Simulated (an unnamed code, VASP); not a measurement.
# Al2O3: VASP beside the unnamed code

INCAR

```
PREC = Accurate ; ENCUT = 600
EDIFF = 1E-6 ; ISMEAR = 0
SIGMA = 0.02 ; LREAL = False
LASPH = True ; NELM = 80
ALGO = Normal ; ISIF = 3
LWAVE = False ; LCHARG = False
GGA = PE ; IBRION = 2
NSW = 100 ; EDIFFG = -0.005
```

File KPOINTS:

```
Automatic mesh
0
Gamma
  6 6 6
```

Contents of POSCAR:

```
Al2O3
1.0
    2.4025136100      1.3870918800      4.3720844200
   -2.4025136100      1.3870918800      4.3720844200
    0.0000000000     -2.7741837600      4.3720844200
Al O
4 6
Direct
    0.6479040000      0.6479040000      0.6479040000
    0.8520960000      0.8520960000      0.8520960000
    0.1479040000      0.1479040000      0.1479040000
    0.3520960000      0.3520960000      0.3520960000
    0.4438545000      0.0561455000      0.7500000000
    0.9438545000      0.2500000000      0.5561455000
    0.0561455000      0.7500000000      0.4438545000
    0.7500000000      0.4438545000      0.0561455000
    0.2500000000      0.5561455000      0.9438545000
    0.5561455000      0.9438545000      0.2500000000
```

Input for the unnamed code:

```yaml
crystal:
  lattice:
    - [2.40251361, 1.38709188, 4.37208442]
    - [-2.40251361, 1.38709188, 4.37208442]
    - [0.0, -2.77418376, 4.37208442]
  atoms:
    - { symbol: Al, position: [0.647904, 0.647904, 0.647904] }
    - { symbol: Al, position: [0.852096, 0.852096, 0.852096] }
    - { symbol: Al, position: [0.147904, 0.147904, 0.147904] }
    - { symbol: Al, position: [0.352096, 0.352096, 0.352096] }
    - { symbol: O, position: [0.4438545, 0.0561455, 0.75] }
    - { symbol: O, position: [0.9438545, 0.25, 0.5561455] }
    - { symbol: O, position: [0.0561455, 0.75, 0.4438545] }
    - { symbol: O, position: [0.75, 0.4438545, 0.0561455] }
    - { symbol: O, position: [0.25, 0.5561455, 0.9438545] }
    - { symbol: O, position: [0.5561455, 0.9438545, 0.25] }
basis:
  ecutwfc: 420
kpoints:
  mp_grid: { grid: [6, 6, 6] }
hamiltonian:
  xc: pbe
scf:
  occupations: { method: gaussian, width: 0.02 }
output:
  forces: true
  stress: true
  eigenvalues: true
  write_density: true
  write_potential: true
  elf: true
  volumetric_format: npy
relax:
  adjacent_minimum: "off"
  f_tol: 0.005
  max_steps: 80
  cell: { stress_tol: 0.05 }
```

Alike in both runs: task relaxation of cell and atoms; functional PBE; k mesh 6 × 6 × 6; occupations gaussian, width 0.02 eV; no spin polarisation.

|  | VASP | unnamed code |
| --- | --- | --- |
| version | VASP 6.6.1 | unnamed code |
| potentials or method | VASP PAW PBE potentials, release 64 (Al, O) | scalar-relativistic, plane waves, PAW |
| plane-wave cutoff (eV) | 600 | 420 |
| valence electrons in the cell | 48 | 48 |

The unnamed code gave:

| Item | Value |
| --- | --- |
| gap on the k mesh at the Fermi level, each at its own relaxed structure (eV) | 5.85 |
| relaxed volume (Å³/atom) | 8.76 |
| relaxed length of the cell vector where the two differ most in proportion (Å) | 5.181 |

**Question.** Which values does VASP return?

**Answer.** gap on the k mesh at the Fermi level, each at its own relaxed structure (eV): 5.87; relaxed volume (Å³/atom): 8.74; relaxed length of the cell vector where the two differ most in proportion (Å): 5.178.

Run times:

- unnamed code: 1.9 s of wall time on 8 threads of an Intel Xeon 6975P-C (Granite Rapids), started by `dft run input.yaml --threads 8 --pin off --max-ram 20480MiB --backend cpu --events-out ev --progress --plain --runs-dir out`.

Each run was timed once on a shared host, so it is rough. The unnamed code's time covers its whole relaxation, of 4 steps. The unnamed code was a development build.
